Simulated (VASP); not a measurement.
# SiSnGe2 (P-4m2) in VASP: further runs

Runs on SiSnGe2. Level: PBEsol. Tasks: single point, relaxation of cell and atoms.

All numbers are computed with VASP 6.6.1; they aren't measurements. Logs are shortened: lines on timing, memory, paths and dates and some standing lists are left out, and cuts for length are marked.

## Step 1: The cell of the first run

The structure is tetragonal, space group P-4m2 (No. 115). Conventional cell: a = 4.113 Å, b = 4.113 Å, c = 5.835 Å, α = 90.00°, β = 90.00°, γ = 90.00°. Within 3.2 Å of Si (site symmetry -4m2) lie 4 Ge at 2.44 Å. Sn (site symmetry -4m2) has 4 Ge at 2.61 Å within 3.4 Å. Within 3.2 Å of Ge (site symmetry 2mm) lie 2 Si at 2.44 Å and 2 Sn at 2.61 Å.

## Step 2: Single point, PBEsol

INCAR reads:

```
PREC = Accurate
ENCUT = 520
EDIFF = 1E-6
ISMEAR = 0
SIGMA = 0.1
LREAL = False
LASPH = True
NELM = 100
ALGO = Normal
ISIF = 2
LWAVE = False
LCHARG = True
GGA = PS
LELF = True
LVHAR = True
NBANDS = 31
```

KPOINTS reads:

```
Automatic mesh
0
Gamma
  6 6 4
```

POSCAR reads:

```
SiSnGe2
1.0
    4.1134592456      0.0000000000      0.0000000000
    0.0000000000      4.1134592456      0.0000000000
    0.0000000000      0.0000000000      5.8353400529
Si Sn Ge
1 1 2
Direct
    0.0000000000      0.0000000000      0.0000000000
    0.5000000000      0.5000000000      0.5000000000
    0.5000000000      0.0000000000      0.7744316215
    0.0000000000      0.5000000000      0.2255683785
```

Potentials or basis: VASP PAW PBE potentials, release 64 (Si, Sn_d, Ge_d).

The run is started by

```console
$ cat potpaw_PBE.64/Si/POTCAR potpaw_PBE.64/Sn_d/POTCAR potpaw_PBE.64/Ge_d/POTCAR > POTCAR
$ mpirun -np 1 vasp_std > vasp.out
```

OUTCAR:

```text
PREC = Accurate
   ENCUT = 520
   EDIFF = 1E-6
   ISMEAR = 0
   LREAL = False
   LASPH = True
   NELM = 100
   ISIF = 2
   GGA = PS

 ion  position               nearest neighbor table
   1  0.000  0.000  0.000-   3 2.44   4 2.44   4 2.44   3 2.44
   2  0.500  0.500  0.500-   3 2.61   4 2.61   3 2.61   4 2.61
   3  0.500  0.000  0.774-   1 2.44   1 2.44   2 2.61   2 2.61
   4  0.000  0.500  0.226-   1 2.44   1 2.44   2 2.61   2 2.61

  LATTYP: Found a simple tetragonal cell.
 ALAT       =     4.1134592456
 C/A-ratio  =     1.4185967830

  Lattice vectors:

 A1 = (   4.1134592456,   0.0000000000,   0.0000000000)
 A2 = (   0.0000000000,   4.1134592456,   0.0000000000)
 A3 = (   0.0000000000,   0.0000000000,   5.8353400529)

Analysis of symmetry for initial positions (statically):
=====================================================================
 Subroutine PRICEL returns:
 Original cell was already a primitive cell.

 Routine SETGRP: Setting up the symmetry group for a
 simple tetragonal supercell.

 Subroutine GETGRP returns: Found  8 space group operations
 (whereof  8 operations were pure point group operations)
 out of a pool of 16 trial point group operations.

The static configuration has the point symmetry D_2d.

Analysis of symmetry for dynamics (positions and initial velocities):
=====================================================================
 Subroutine PRICEL returns:
 Original cell was already a primitive cell.

 Routine SETGRP: Setting up the symmetry group for a
 simple tetragonal supercell.

 Subroutine GETGRP returns: Found  8 space group operations
 (whereof  8 operations were pure point group operations)
 out of a pool of 16 trial point group operations.

The dynamic configuration has the point symmetry D_2d.

 Subroutine INISYM returns: Found  8 space group operations
 (whereof  8 operations are pure point group operations),
 and found     1 'primitive' translations

----------------------------------------------------------------------------------------

                                     Primitive cell

  volume of cell :      98.7371

  direct lattice vectors                    reciprocal lattice vectors
     4.113459246  0.000000000  0.000000000     0.243104390  0.000000000  0.000000000
     0.000000000  4.113459246  0.000000000     0.000000000  0.243104390  0.000000000
[... 82 lines left out ...]
   ICHARG =      2    charge: 1-file 2-atom 10-const
   ISPIN  =      1    spin polarized calculation?
   LNONCOLLINEAR =      F non collinear calculations
   LSORBIT =      F    spin-orbit coupling
   LASPH  =      T    aspherical Exc in radial PAW
   ENCUT  =  520.0 eV  38.22 Ry    6.18 a.u.   7.65  7.65 10.85*2*pi/ulx,y,z
   NELM   =    100;   NELMIN=  2; NELMDL= -5     # of ELM steps
   EDIFF  = 0.1E-05   stopping-criterion for ELM
   LREAL  =      F    real-space projection
   EDIFFG = 0.1E-04   stopping-criterion for IOM
   NSW    =      0    number of steps for IOM
   IBRION =     -1    ionic relax: 0-MD 1-quasi-New 2-CG
   NFREE  =      0    steps in history (QN), initial steepest desc. (CG)
   ISIF   =      2    stress and relaxation
   ISYM   =      2    0-nonsym 1-usesym 2-fastsym
   POTIM  = 0.5000    time-step for ionic-motion
   TEBEG  =    0.0;   TEEND  =   0.0 temperature during run
   PSTRESS=    0.0 pullay stress
   NELECT =      46.0000    total number of electrons
   NUPDOWN=      -1.0000    fix difference up-down
   EMIN   =  10.00;   EMAX   =-10.00  energy-range for DOS
   EFERMI =   0.00;   METHOD = LEGACY
   ISMEAR =     0;   SIGMA  =   0.10  broadening in eV -4-tet -1-fermi 0-gaus
   EFERMI_NEDOS =   21; number of points for ismear=-14 and -15
   IALGO  =     38    algorithm
   IMIX   =      4    mixing-type and parameters
     AMIX     =   0.40;   BMIX     =  1.00
     AMIX_MAG =   1.60;   BMIX_MAG =  1.00
  volume/ion in A,a.u.               =      24.68       166.58
  Fermi-wavevector in a.u.,A,eV,Ry     =   1.269114  2.398277 21.914223  1.610650
  Thomas-Fermi vector in A             =   2.402172
   LORBIT       =      0    0 simple, 1 ext, 2 COOP (PROOUT), +10 PAW based schemes
   GGA     = PS    functional components
   LHFCALC =     F    Hartree Fock is set to
   AEXX    =    0.0000 exact exchange contribution
   IVDW    =     0    specifies the selected vdW correction
   LEPSILON=     F    determine dielectric tensor
   LRPA    =     F    only Hartree local field effects (RPA)
 non-spin polarized calculation
 Gauss-broadening in eV      SIGMA  =   0.10
  energy-cutoff  :      520.00
  volume of cell :       98.74
 maximum number of plane-waves:      2700
 NGX is ok and might be reduce to    32
   NGX = 15   NGY = 15   NGZ = 21

 number of electron      45.9999992 magnetization

 Free energy of the ion-electron system (eV)
  ---------------------------------------------------
  ext. energy  EPLUGINS =         0.00000000
  ---------------------------------------------------
  free energy    TOTEN  =       -19.56553810 eV

  energy without entropy =      -19.56329899  energy(sigma->0) =      -19.56441855

 E-fermi :   5.4460     XC(G=0):  -9.7144

 val. band max:        5.3190780280   @ k =   0.1667   0.0000   0.0000
 cond. band min:       5.4522648197   @ k =   0.0000   0.0000   0.0000
 fundamental gap:      0.1331867917
 Fermi energy:         5.4459633462

 k-point     1 :       0.0000    0.0000    0.0000
  band No.  band energies     occupation
      1     -19.1225      2.00000
      2     -19.1225      2.00000
      3     -19.1139      2.00000
      4     -19.1072      2.00000
      5     -19.1003      2.00000
      6     -19.1003      2.00000
[... 805 lines left out ...]
     30      11.6145      0.00000
     31      12.1354      0.00000

 [... further k-points ...]
[... 5 lines left out ...]
  --------------------------------------------------------------------------------------
  -------------------------------------------------------------------------------------
  Total       -0.0661380     -0.0661380     -0.0964143      0.0000000      0.0000000      0.0000000
  in kB       -1.0732011     -1.0732011     -1.5644849      0.0000000      0.0000000      0.0000000
  external PRESSURE =      -1.2369623 kB  Pullay stress =       0.0000000 kB

 VOLUME and BASIS-vectors are now :
 -----------------------------------------------------------------------------
  energy-cutoff  :      520.00
  volume of cell :       98.74
      direct lattice vectors                 reciprocal lattice vectors
     4.113459246  0.000000000  0.000000000     0.243104390  0.000000000  0.000000000
     0.000000000  4.113459246  0.000000000     0.000000000  0.243104390  0.000000000
     0.000000000  0.000000000  5.835340053     0.000000000  0.000000000  0.171369619

 POSITION                                       TOTAL-FORCE (eV/Angst)
 -----------------------------------------------------------------------------------
      0.00000      0.00000      0.00000         0.000000      0.000000      0.000000
      2.05673      2.05673      2.91767         0.000000     -0.000000      0.000000
      2.05673      0.00000      4.51907        -0.000000      0.000000      0.013016
      0.00000      2.05673      1.31627         0.000000      0.000000     -0.013016
 -----------------------------------------------------------------------------------
    total drift:                                0.000000      0.000000      0.000000

  FREE ENERGIE OF THE ION-ELECTRON SYSTEM (eV)
  ---------------------------------------------------
  free  energy   TOTEN  =       -19.5655381036 eV

  energy  without entropy=      -19.5632989907  energy(sigma->0) =      -19.56441855
```

stdout:

```text
POSCAR found type information on POSCAR SiSnGe
 POSCAR found :  3 types and       4 ions
 scaLAPACK will be used
 -----------------------------------------------------------------------------
|                                                                             |
|                                                                             |
|     You enforced a specific xc type in the INCAR file but a different       |
|     I HOPE YOU KNOW WHAT YOU ARE DOING!                                     |
|                                                                             |
 -----------------------------------------------------------------------------

 LDA part: xc-table for (Slater+PW92), standard interpolation
 POSCAR, INCAR and KPOINTS ok, starting setup
 FFT: planning ... GRIDC
 FFT: planning ... GRID_SOFT
 FFT: planning ... GRID
 WAVECAR not read
 entering main loop
```

It took 32 s on 1 thread of Intel Xeon 6975P-C (Granite Rapids), shared host; peak memory 0.26 GiB.

What came out:

```yaml
Free_energy: -19.5655 eV
Pressure: -0.1 GPa
Largest_force: 0.013 eV/Å
Band_gap_on_the_k_mesh: zero (filled and empty bands overlap)
```

Forces in eV/Å, atoms in the order of the input:
```
Si   0.000  0.000  0.000
Sn   0.000  0.000  0.000
Ge   0.000  0.000  0.013
Ge   0.000  0.000 -0.013
```

Levels at points of the mesh, in eV from the Fermi level:
```
           k point  band 20  band 21  band 22  band 23  band 24  band 25  band 26  band 27
(0.00, 0.00, 0.00)    -3.09    -0.35     0.01     0.02     0.02     0.46     0.94     2.37
(0.50, 0.00, 0.00)    -3.86    -3.58    -2.04    -0.98     1.15     2.51     4.16     4.22
(0.50, 0.50, 0.00)    -3.21    -2.96    -2.96    -2.69     0.33     0.42     0.42     1.20
(0.00, 0.00, 0.50)    -2.53    -2.53    -1.47    -1.47     0.47     0.99     2.29     3.11
(0.50, 0.00, 0.50)    -2.00    -1.43    -1.34    -0.81     0.01     0.34     2.92     3.31
(0.50, 0.50, 0.50)    -3.82    -3.76    -3.76    -3.75     3.86     3.86     4.09     4.09
```

Caveat: semilocal functionals underestimate gaps, so a narrow gap can read as zero; the PAW data sets were made with another functional, which shifts forces and pressure a little; spin-orbit coupling is left out, which moves the levels of the heavy elements.

## Step 3: Single point, PBEsol (24.17 Å³/atom)

This run uses another cell than the first one, of 24.17 Å³/atom.

INCAR reads:

```
  PREC = Accurate
  ENCUT = 520
  EDIFF = 1E-7
  ISMEAR = -1
  SIGMA = 0.15
  LREAL = False
  LASPH = True
  NELM = 100
  ALGO = Normal
  ISIF = 2
  LWAVE = False
  LCHARG = False
  GGA = PS
  NBANDS = 31
```

KPOINTS reads:

```
regular mesh
0
Gamma
  10 10 8
```

POSCAR reads:

```
SiSnGe2
1.0
    4.0775427373      0.0000000000      0.0000000000
    0.0000000000      4.0775427373      0.0000000000
    0.0000000000      0.0000000000      5.8145753322
Si Sn Ge
1 1 2
Direct
    0.0000000000      0.0000000000      0.0000000000
    0.5000000000      0.5000000000      0.5000000000
    0.5000000000      0.0000000000      0.7750134692
    0.0000000000      0.5000000000      0.2249865308
```

Potentials or basis: VASP PAW PBE potentials, release 64 (Si, Sn_d, Ge_d).

The run is started by

```console
$ cat potpaw_PBE.64/Si/POTCAR potpaw_PBE.64/Sn_d/POTCAR potpaw_PBE.64/Ge_d/POTCAR > POTCAR
$ mpirun -np 1 vasp_std > vasp.out
```

OUTCAR:

```text
PREC = Accurate
   ENCUT = 520
   EDIFF = 1E-7
   ISMEAR = -1
   LREAL = False
   LASPH = True
   NELM = 100
   ISIF = 2
   GGA = PS

 ion  position               nearest neighbor table
   1  0.000  0.000  0.000-   3 2.42   4 2.42   4 2.42   3 2.42
   2  0.500  0.500  0.500-   3 2.59   4 2.59   3 2.59   4 2.59
   3  0.500  0.000  0.775-   1 2.42   1 2.42   2 2.59   2 2.59
   4  0.000  0.500  0.225-   1 2.42   1 2.42   2 2.59   2 2.59

  LATTYP: Found a simple tetragonal cell.
 ALAT       =     4.0775427373
 C/A-ratio  =     1.4259998501

  Lattice vectors:

 A1 = (   4.0775427373,   0.0000000000,   0.0000000000)
 A2 = (   0.0000000000,   4.0775427373,   0.0000000000)
 A3 = (   0.0000000000,   0.0000000000,   5.8145753322)

Analysis of symmetry for initial positions (statically):
=====================================================================
 Subroutine PRICEL returns:
 Original cell was already a primitive cell.

 Routine SETGRP: Setting up the symmetry group for a
 simple tetragonal supercell.

 Subroutine GETGRP returns: Found  8 space group operations
 (whereof  8 operations were pure point group operations)
 out of a pool of 16 trial point group operations.

The static configuration has the point symmetry D_2d.

Analysis of symmetry for dynamics (positions and initial velocities):
=====================================================================
 Subroutine PRICEL returns:
 Original cell was already a primitive cell.

 Routine SETGRP: Setting up the symmetry group for a
 simple tetragonal supercell.

 Subroutine GETGRP returns: Found  8 space group operations
 (whereof  8 operations were pure point group operations)
 out of a pool of 16 trial point group operations.

The dynamic configuration has the point symmetry D_2d.

[... 110 lines left out ...]
   POTIM  = 0.5000    time-step for ionic-motion
   TEBEG  =    0.0;   TEEND  =   0.0 temperature during run
   PSTRESS=    0.0 pullay stress
   NELECT =      46.0000    total number of electrons
   NUPDOWN=      -1.0000    fix difference up-down
   EMIN   =  10.00;   EMAX   =-10.00  energy-range for DOS
   EFERMI =   0.00;   METHOD = LEGACY
   ISMEAR =    -1;   SIGMA  =   0.15  broadening in eV -4-tet -1-fermi 0-gaus
   EFERMI_NEDOS =   21; number of points for ismear=-14 and -15
   IALGO  =     38    algorithm
   IMIX   =      4    mixing-type and parameters
     AMIX     =   0.40;   BMIX     =  1.00
     AMIX_MAG =   1.60;   BMIX_MAG =  1.00
  volume/ion in A,a.u.               =      24.17       163.10
  Fermi-wavevector in a.u.,A,eV,Ry     =   1.278073  2.415208 22.224727  1.633471
  Thomas-Fermi vector in A             =   2.410637
   LORBIT       =      0    0 simple, 1 ext, 2 COOP (PROOUT), +10 PAW based schemes
   GGA     = PS    functional components
   LHFCALC =     F    Hartree Fock is set to
   AEXX    =    0.0000 exact exchange contribution
   IVDW    =     0    specifies the selected vdW correction
   LEPSILON=     F    determine dielectric tensor
   LRPA    =     F    only Hartree local field effects (RPA)
 non-spin polarized calculation
  energy-cutoff  :      520.00
  volume of cell :       96.68
 maximum number of plane-waves:      2624
   NGX = 15   NGY = 15   NGZ = 21

 number of electron      45.9999970 magnetization

 Free energy of the ion-electron system (eV)
  ---------------------------------------------------
  ext. energy  EPLUGINS =         0.00000000
  ---------------------------------------------------
  free energy    TOTEN  =       -19.58953132 eV

  energy without entropy =      -19.56729982  energy(sigma->0) =      -19.57841557

 E-fermi :   5.6851     XC(G=0):  -9.8108

 val. band max:        5.6412740124   @ k =   0.1000   0.0000   0.0000
 cond. band min:       5.6907160496   @ k =   0.0000   0.0000   0.0000
 fundamental gap:      0.0494420372
 Fermi energy:         5.6850520080

 k-point     1 :       0.0000    0.0000    0.0000
  band No.  band energies     occupation
      1     -18.9328      2.00000
      2     -18.9328      2.00000
      3     -18.9255      2.00000
      4     -18.9181      2.00000
      5     -18.9086      2.00000
      6     -18.9086      2.00000
[... 805 lines left out ...]
     30      12.1594      0.00000
     31      12.2822      0.00000

 [... further k-points ...]
[... 5 lines left out ...]
  --------------------------------------------------------------------------------------
  -------------------------------------------------------------------------------------
  Total        0.7761435      0.7761435      0.7728728      0.0000000     -0.0000000     -0.0000000
  in kB       12.8628599     12.8628599     12.8086556      0.0000000     -0.0000000     -0.0000000
  external PRESSURE =      12.8447918 kB  Pullay stress =       0.0000000 kB

 VOLUME and BASIS-vectors are now :
 -----------------------------------------------------------------------------
  energy-cutoff  :      520.00
  volume of cell :       96.68
      direct lattice vectors                 reciprocal lattice vectors
     4.077542737  0.000000000  0.000000000     0.245245743  0.000000000  0.000000000
     0.000000000  4.077542737  0.000000000     0.000000000  0.245245743  0.000000000
     0.000000000  0.000000000  5.814575332     0.000000000  0.000000000  0.171981605

 POSITION                                       TOTAL-FORCE (eV/Angst)
 -----------------------------------------------------------------------------------
      0.00000      0.00000      0.00000         0.000000      0.000000      0.000000
      2.03877      2.03877      2.90729        -0.000000      0.000000      0.000000
      2.03877      0.00000      4.50637        -0.000000      0.000000     -0.001968
      0.00000      2.03877      1.30820        -0.000000      0.000000      0.001968
 -----------------------------------------------------------------------------------
    total drift:                                0.000000      0.000000      0.000000

  FREE ENERGIE OF THE ION-ELECTRON SYSTEM (eV)
  ---------------------------------------------------
  free  energy   TOTEN  =       -19.5895313248 eV

  energy  without entropy=      -19.5672998197  energy(sigma->0) =      -19.57841557
```

stdout:

```text
POSCAR found type information on POSCAR SiSnGe
 POSCAR found :  3 types and       4 ions
 scaLAPACK will be used
 -----------------------------------------------------------------------------
|                                                                             |
|                                                                             |
|     You enforced a specific xc type in the INCAR file but a different       |
|     I HOPE YOU KNOW WHAT YOU ARE DOING!                                     |
|                                                                             |
 -----------------------------------------------------------------------------

 LDA part: xc-table for (Slater+PW92), standard interpolation
 POSCAR, INCAR and KPOINTS ok, starting setup
 FFT: planning ... GRIDC
 FFT: planning ... GRID_SOFT
 FFT: planning ... GRID
 WAVECAR not read
 entering main loop
```

Wall time 2.1 min (1 thread of Intel Xeon 6975P-C (Granite Rapids), shared host); peak memory 0.41 GiB.

Results:

```yaml
Free_energy: -19.5895 eV
Pressure: 1.3 GPa
```

Caveat: the PAW data sets were made with another functional, which shifts forces and pressure a little; spin-orbit coupling is left out, which moves the levels of the heavy elements.

(Part 1 of 2 ends here.)
